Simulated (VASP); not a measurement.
# GaAs (F-43m) in VASP: further runs

The runs below take GaAs through single point, relaxation of cell and atoms, with LDA.

All numbers are computed with VASP 6.6.1; they aren't measurements. Logs are shortened: lines on timing, memory, paths and dates and some standing lists are left out, and cuts for length are marked.

## Step 1: The cell of the first run

The structure is cubic, space group F-43m (No. 216). The conventional cell has a = 5.226 Å, b = 5.226 Å, c = 5.226 Å, α = 90.00°, β = 90.00°, γ = 90.00°. Within 3.0 Å of Ga (site symmetry -43m) lie 4 As at 2.26 Å. Within 3.0 Å of As (site symmetry -43m) lie 4 Ga at 2.26 Å.

## Step 2: Single point, LDA

The input, INCAR:

```
SYSTEM = GaAs
PREC = Accurate
ENCUT = 520
EDIFF = 1E-6
ISMEAR = 0
SIGMA = 0.01
LREAL = .False.
LASPH = .True.
NELM = 100
ALGO = Normal
ISIF = 2
LWAVE = .False.
LCHARG = .False.
NBANDS = 16
```

The input, KPOINTS:

```
Automatic mesh
0
Gamma
  12 12 12
  0 0 0
```

The input, POSCAR:

```
GaAs
1.0
    0.0000000000      2.6131050762      2.6131050762
    2.6131050762      0.0000000000      2.6131050762
    2.6131050762      2.6131050762      0.0000000000
Ga As
1 1
Direct
    0.0000000000      0.0000000000      0.0000000000
    0.7500000000      0.7500000000      0.7500000000
```

Potentials or basis: VASP PAW LDA potentials, release 64 (Ga_d, As).

The run is started by

```
> cat potpaw_LDA.64/Ga_d/POTCAR potpaw_LDA.64/As/POTCAR > POTCAR
> mpirun -np 1 vasp_std > vasp.out
```

OUTCAR:

```text
SYSTEM = GaAs
   PREC = Accurate
   ENCUT = 520
   EDIFF = 1E-6
   ISMEAR = 0
   LREAL = .False.
   LASPH = .True.
   NELM = 100
   ISIF = 2

 ion  position               nearest neighbor table
   1  0.000  0.000  0.000-   2 2.26   2 2.26   2 2.26   2 2.26
   2  0.750  0.750  0.750-   1 2.26   1 2.26   1 2.26   1 2.26

  LATTYP: Found a face centered cubic cell.
 ALAT       =     5.2262101524

  Lattice vectors:

 A1 = (   0.0000000000,   2.6131050762,   2.6131050762)
 A2 = (   2.6131050762,   0.0000000000,   2.6131050762)
 A3 = (   2.6131050762,   2.6131050762,   0.0000000000)

Analysis of symmetry for initial positions (statically):
=====================================================================
 Subroutine PRICEL returns:
 Original cell was already a primitive cell.

 Routine SETGRP: Setting up the symmetry group for a
 face centered cubic supercell.

 Subroutine GETGRP returns: Found 24 space group operations
 (whereof 24 operations were pure point group operations)
 out of a pool of 48 trial point group operations.

The static configuration has the point symmetry T_d .

Analysis of symmetry for dynamics (positions and initial velocities):
=====================================================================
 Subroutine PRICEL returns:
 Original cell was already a primitive cell.

 Routine SETGRP: Setting up the symmetry group for a
 face centered cubic supercell.

 Subroutine GETGRP returns: Found 24 space group operations
 (whereof 24 operations were pure point group operations)
 out of a pool of 48 trial point group operations.

The dynamic configuration has the point symmetry T_d .

 Subroutine INISYM returns: Found 24 space group operations
 (whereof 24 operations are pure point group operations),
 and found     1 'primitive' translations

----------------------------------------------------------------------------------------

                                     Primitive cell

  volume of cell :      35.6862

  direct lattice vectors                    reciprocal lattice vectors
     0.000000000  2.613105076  2.613105076    -0.191343243  0.191343243  0.191343243
     2.613105076  0.000000000  2.613105076     0.191343243 -0.191343243  0.191343243
     2.613105076  2.613105076  0.000000000     0.191343243  0.191343243 -0.191343243

  length of vectors
     3.695488639  3.695488639  3.695488639     0.331416219  0.331416219  0.331416219

  position of ions in fractional coordinates (direct lattice)
     0.000000000  0.000000000  0.000000000
     0.750000000  0.750000000  0.750000000

  ion indices of the primitive-cell ions
   primitive index   ion index
                 1           1
                 2           2

----------------------------------------------------------------------------------------

 KPOINTS: Automatic mesh

Automatic generation of k-mesh.
 Grid dimensions read from file:
 generate k-points for:   12   12   12

 Generating k-lattice:

  Cartesian coordinates                     Fractional coordinates (reciprocal lattice)
    -0.015945270  0.015945270  0.015945270     0.083333333  0.000000000  0.000000000
     0.015945270 -0.015945270  0.015945270     0.000000000  0.083333333  0.000000000
     0.015945270  0.015945270 -0.015945270     0.000000000  0.000000000  0.083333333

  Length of vectors
     0.027618018  0.027618018  0.027618018

  Shift w.r.t. Gamma in fractional coordinates (k-lattice)
     0.000000000  0.000000000  0.000000000

 Subroutine IBZKPT returns following result:
 ===========================================

 Found     72 irreducible k-points:

 Following reciprocal coordinates:
            Coordinates               Weight
  0.000000  0.000000  0.000000      1.000000
  0.083333  0.000000  0.000000      8.000000
  0.166667  0.000000  0.000000      8.000000
  0.250000  0.000000  0.000000      8.000000
  0.333333  0.000000  0.000000      8.000000
  0.416667  0.000000  0.000000      8.000000
[... 16 lines left out ...]
  0.500000  0.166667  0.000000     24.000000
 -0.416667  0.166667  0.000000     24.000000
 [... further k-points ...]
   k-points           NKPTS =     72   k-points in BZ     NKDIM =     72   number of bands    NBANDS=     16
   number of dos      NEDOS =    301   number of ions     NIONS =      2
   total plane-waves  NPLWV =  21952
   dimension x,y,z NGX =    28 NGY =   28 NGZ =   28
   dimension x,y,z NGXF=    56 NGYF=   56 NGZF=   56
   ions per type =               1   1
   NGX,Y,Z   is equivalent  to a cutoff of  12.60, 12.60, 12.60 a.u.
   NGXF,Y,Z  is equivalent  to a cutoff of  25.19, 25.19, 25.19 a.u.
 SYSTEM =  GaAs
   PREC   = accura    normal or accurate (medium, high low for compatibility)
   ISTART =      0    job   : 0-new  1-cont  2-samecut
   ICHARG =      2    charge: 1-file 2-atom 10-const
   ISPIN  =      1    spin polarized calculation?
   LNONCOLLINEAR =      F non collinear calculations
   LSORBIT =      F    spin-orbit coupling
   LASPH  =      T    aspherical Exc in radial PAW
   ENCUT  =  520.0 eV  38.22 Ry    6.18 a.u.   6.87  6.87  6.87*2*pi/ulx,y,z
   NELM   =    100;   NELMIN=  2; NELMDL= -5     # of ELM steps
   EDIFF  = 0.1E-05   stopping-criterion for ELM
   LREAL  =      F    real-space projection
   EDIFFG = 0.1E-04   stopping-criterion for IOM
   NSW    =      0    number of steps for IOM
   IBRION =     -1    ionic relax: 0-MD 1-quasi-New 2-CG
   NFREE  =      0    steps in history (QN), initial steepest desc. (CG)
   ISIF   =      2    stress and relaxation
   ISYM   =      2    0-nonsym 1-usesym 2-fastsym
   POTIM  = 0.5000    time-step for ionic-motion
   TEBEG  =    0.0;   TEEND  =   0.0 temperature during run
   PSTRESS=    0.0 pullay stress
   NELECT =      18.0000    total number of electrons
   NUPDOWN=      -1.0000    fix difference up-down
   EMIN   =  10.00;   EMAX   =-10.00  energy-range for DOS
   EFERMI =   0.00;   METHOD = LEGACY
   ISMEAR =     0;   SIGMA  =   0.01  broadening in eV -4-tet -1-fermi 0-gaus
   EFERMI_NEDOS =   21; number of points for ismear=-14 and -15
   IALGO  =     38    algorithm
   IMIX   =      4    mixing-type and parameters
     AMIX     =   0.40;   BMIX     =  1.00
     AMIX_MAG =   1.60;   BMIX_MAG =  1.00
  volume/ion in A,a.u.               =      17.84       120.41
  Fermi-wavevector in a.u.,A,eV,Ry     =   1.303163  2.462621 23.105879  1.698234
  Thomas-Fermi vector in A             =   2.434183
   LORBIT       =      0    0 simple, 1 ext, 2 COOP (PROOUT), +10 PAW based schemes
   GGA     = CA    functional components
   LHFCALC =     F    Hartree Fock is set to
   AEXX    =    0.0000 exact exchange contribution
   IVDW    =     0    specifies the selected vdW correction
   LEPSILON=     F    determine dielectric tensor
   LRPA    =     F    only Hartree local field effects (RPA)
 non-spin polarized calculation
 Gauss-broadening in eV      SIGMA  =   0.01
  energy-cutoff  :      520.00
  volume of cell :       35.69
 maximum number of plane-waves:       982
   NGX = 13   NGY = 13   NGZ = 13

 number of electron      18.0000013 magnetization

 Free energy of the ion-electron system (eV)
  ---------------------------------------------------
  ext. energy  EPLUGINS =         0.00000000
  ---------------------------------------------------
  free energy    TOTEN  =        -9.08102967 eV

  energy without entropy =       -9.08102967  energy(sigma->0) =       -9.08102967

 E-fermi :   6.5099     XC(G=0): -10.9958

 val. band max:        6.3793963064   @ k =   0.0000   0.0000   0.0000
 cond. band min:       7.1940864699   @ k =   0.5000   0.5000   0.0000
 fundamental gap:      0.8146901635
 Fermi energy:         6.5099013608

 k-point     1 :       0.0000    0.0000    0.0000
  band No.  band energies     occupation
      1      -9.2009      2.00000
      2      -9.2009      2.00000
      3      -9.2009      2.00000
      4      -9.0451      2.00000
      5      -9.0451      2.00000
      6      -8.3631      2.00000
[... 8 lines left out ...]
     15      17.1500      0.00000
     16      17.1500      0.00000

 k-point     2 :       0.0833    0.0000    0.0000
  band No.  band energies     occupation
      1      -9.2253      2.00000
      2      -9.1974      2.00000
      3      -9.1974      2.00000
      4      -9.0455      2.00000
      5      -9.0455      2.00000
      6      -8.2406      2.00000
[... 8 lines left out ...]
     15      16.3693      0.00000
     16      16.3693      0.00000

 k-point     3 :       0.1667    0.0000    0.0000
  band No.  band energies     occupation
      1      -9.2753      2.00000
      2      -9.1883      2.00000
      3      -9.1883      2.00000
      4      -9.0459      2.00000
      5      -9.0459      2.00000
      6      -7.8990      2.00000
[... 8 lines left out ...]
     15      15.6818      0.00000
     16      15.8820      0.00000

 k-point     4 :       0.2500    0.0000    0.0000
  band No.  band energies     occupation
      1      -9.3244      2.00000
      2      -9.1773      2.00000
      3      -9.1773      2.00000
      4      -9.0451      2.00000
      5      -9.0451      2.00000
      6      -7.3775      2.00000
[... 8 lines left out ...]
     15      15.7182      0.00000
     16      15.7182      0.00000

 k-point     5 :       0.3333    0.0000    0.0000
  band No.  band energies     occupation
      1      -9.3629      2.00000
      2      -9.1682      2.00000
      3      -9.1682      2.00000
      4      -9.0423      2.00000
      5      -9.0423      2.00000
      6      -6.7242      2.00000
[... 8 lines left out ...]
     15      16.5906      0.00000
     16      16.5906      0.00000

 k-point     6 :       0.4167    0.0000    0.0000
  band No.  band energies     occupation
      1      -9.3875      2.00000
      2      -9.1630      2.00000
      3      -9.1630      2.00000
      4      -9.0387      2.00000
      5      -9.0387      2.00000
      6      -6.0645      2.00000
[... 8 lines left out ...]
     15      18.0445      0.00000
     16      18.0445      0.00000

 k-point     7 :       0.5000    0.0000    0.0000
  band No.  band energies     occupation
      1      -9.3959      2.00000
      2      -9.1615      2.00000
      3      -9.1615      2.00000
      4      -9.0370      2.00000
      5      -9.0370      2.00000
      6      -5.7387      2.00000
[... 8 lines left out ...]
     15      19.3833      0.00000
     16      19.3833      0.00000

 k-point     8 :       0.0833    0.0833    0.0000
  band No.  band energies     occupation
      1      -9.2351      2.00000
      2      -9.1943      2.00000
      3      -9.1943      2.00000
      4      -9.0484      2.00000
      5      -9.0434      2.00000
      6      -8.2012      2.00000
[... 8 lines left out ...]
     15      15.5482      0.00000
     16      17.2749      0.00000

 k-point     9 :       0.1667    0.0833    0.0000
  band No.  band energies     occupation
      1      -9.2737      2.00000
      2      -9.1871      2.00000
      3      -9.1853      2.00000
      4      -9.0519      2.00000
      5      -9.0420      2.00000
      6      -7.9359      2.00000
[... 8 lines left out ...]
     15      16.2648      0.00000
     16      16.7984      0.00000
[... 172 lines left out ...]
 k-point    19 :       0.1667    0.1667    0.0000
  band No.  band energies     occupation
      1      -9.2984      2.00000
      2      -9.1759      2.00000
      3      -9.1759      2.00000
      4      -9.0597      2.00000
      5      -9.0387      2.00000
      6      -7.7553      2.00000
[... 8 lines left out ...]
     15      17.0123      0.00000
     16      17.6487      0.00000

 k-point    20 :       0.2500    0.1667    0.0000
  band No.  band energies     occupation
      1      -9.3311      2.00000
      2      -9.1658      2.00000
      3      -9.1637      2.00000
      4      -9.0656      2.00000
      5      -9.0361      2.00000
      6      -7.3734      2.00000
[... 8 lines left out ...]
     15      17.6170      0.00000
     16      17.9290      0.00000

 k-point    21 :       0.3333    0.1667    0.0000
  band No.  band energies     occupation
      1      -9.3612      2.00000
      2      -9.1588      2.00000
      3      -9.1527      2.00000
      4      -9.0670      2.00000
      5      -9.0337      2.00000
      6      -6.8217      2.00000
[... 8 lines left out ...]
     15      17.8899      0.00000
     16      18.0641      0.00000

 k-point    22 :       0.4167    0.1667    0.0000
  band No.  band energies     occupation
      1      -9.3838      2.00000
      2      -9.1550      2.00000
      3      -9.1458      2.00000
      4      -9.0631      2.00000
      5      -9.0327      2.00000
      6      -6.1666      2.00000
[... 8 lines left out ...]
     15      18.7265      0.00000
     16      19.2074      0.00000

 k-point    23 :       0.5000    0.1667    0.0000
  band No.  band energies     occupation
      1      -9.3961      2.00000
      2      -9.1539      2.00000
      3      -9.1434      2.00000
      4      -9.0558      2.00000
      5      -9.0346      2.00000
      6      -5.5905      2.00000
[... 8 lines left out ...]
     15      19.3270      0.00000
     16      19.3885      0.00000

 k-point    24 :      -0.4167    0.1667    0.0000
  band No.  band energies     occupation
      1      -9.3966      2.00000
      2      -9.1545      2.00000
      3      -9.1452      2.00000
      4      -9.0488      2.00000
      5      -9.0402      2.00000
      6      -5.4860      2.00000
[... 8 lines left out ...]
     15      17.5182      0.00000
     16      18.4437      0.00000

 [... further k-points ...]
[... 5 lines left out ...]
  --------------------------------------------------------------------------------------
  -------------------------------------------------------------------------------------
  Total        5.7405161      5.7405161      5.7405161      0.0000000      0.0000000     -0.0000000
  in kB      257.7275842    257.7275842    257.7275842      0.0000000      0.0000000     -0.0000000
  external PRESSURE =     257.7275842 kB  Pullay stress =       0.0000000 kB

 VOLUME and BASIS-vectors are now :
 -----------------------------------------------------------------------------
  energy-cutoff  :      520.00
  volume of cell :       35.69
      direct lattice vectors                 reciprocal lattice vectors
     0.000000000  2.613105076  2.613105076    -0.191343243  0.191343243  0.191343243
     2.613105076  0.000000000  2.613105076     0.191343243 -0.191343243  0.191343243
     2.613105076  2.613105076  0.000000000     0.191343243  0.191343243 -0.191343243

 POSITION                                       TOTAL-FORCE (eV/Angst)
 -----------------------------------------------------------------------------------
      0.00000      0.00000      0.00000        -0.000000     -0.000000     -0.000000
      3.91966      3.91966      3.91966         0.000000      0.000000      0.000000
 -----------------------------------------------------------------------------------
    total drift:                               -0.000002     -0.000002     -0.000002

  FREE ENERGIE OF THE ION-ELECTRON SYSTEM (eV)
  ---------------------------------------------------
  free  energy   TOTEN  =        -9.0810296678 eV

  energy  without entropy=       -9.0810296678  energy(sigma->0) =       -9.08102967
```

It took 33 s on 1 thread of Intel Xeon Platinum 8375C at 2.90GHz (Ice Lake), shared host; peak memory 0.17 GiB.

Results:

```yaml
Free_energy: -9.0810 eV
Pressure: 25.8 GPa
Band_gap_on_the_k_mesh: 0.81 eV (least direct gap 2.23 eV)
```

Caveat: the cell stands under pressure. A k mesh can miss the band edges.

(Part 1 of 3 ends here.)
